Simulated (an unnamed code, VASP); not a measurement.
## One calculation of Na, two programs

```
Na
1.0
     3.73908    0.00000    0.00000
    -1.86954    3.23814    0.00000
     0.00000    0.00000   30.02057
Na
10
Direct
  0.00000 0.00000 0.00000
  0.33333 0.66667 0.10000
  0.66667 0.33333 0.20000
  0.33333 0.66667 0.30000
  0.66667 0.33333 0.40000
  0.33333 0.66667 0.50000
  0.66667 0.33333 0.60000
  0.33333 0.66667 0.70000
  0.00000 0.00000 0.80000
  0.66667 0.33333 0.90000
```

Alike in both runs: functional PBEsol; k mesh 12 × 12 × 2; occupations gaussian, width 0.1 eV; no spin polarisation.

The unnamed code relaxed the structure, and its values are those at the end. VASP's run is a single point on that final structure, the one shown.

|  | VASP | unnamed code |
| --- | --- | --- |
| version | VASP 6.6.1 | unnamed code |
| potentials or method | VASP PAW PBE potentials, release 64 (Na_pv) | scalar-relativistic, plane waves, PAW |
| plane-wave cutoff (eV) | 520 | 420 |
| valence electrons in the cell | 70 | 90 |

```tsv
	VASP	unnamed code	unnamed code less VASP
gap on the k mesh at the Fermi level (eV)	none	none	-
pressure (GPa)	0.0	0.0	+0.04
```

VASP's potentials were made for PBE, not for PBEsol. A gap of «none» marks a metal or a gap that the smearing closes. VASP's potentials hold 70 valence electrons a cell and the unnamed code's 90, so a difference there can come from the potentials and not from the codes.

Time and hardware:

|  | unnamed code | VASP |
| --- | --- | --- |
| wall time | 119 s | not given |
| run on | 1 thread | 1 core |
| processor | Intel Xeon Platinum 8559C (Emerald Rapids) | Intel Xeon 6975P-C (Granite Rapids) |
| launch command | `dft run input.yaml --threads 1 --pin off --max-ram 2560MiB --backend cpu --events-out ev --progress --plain --runs-dir out` | `mpirun -np 1 vasp_std > vasp.out` |

Each run was timed once on a shared host, so it is rough. The unnamed code's time covers its whole relaxation, of 4 steps. The unnamed code was a development build. These times show the scale of the cost.
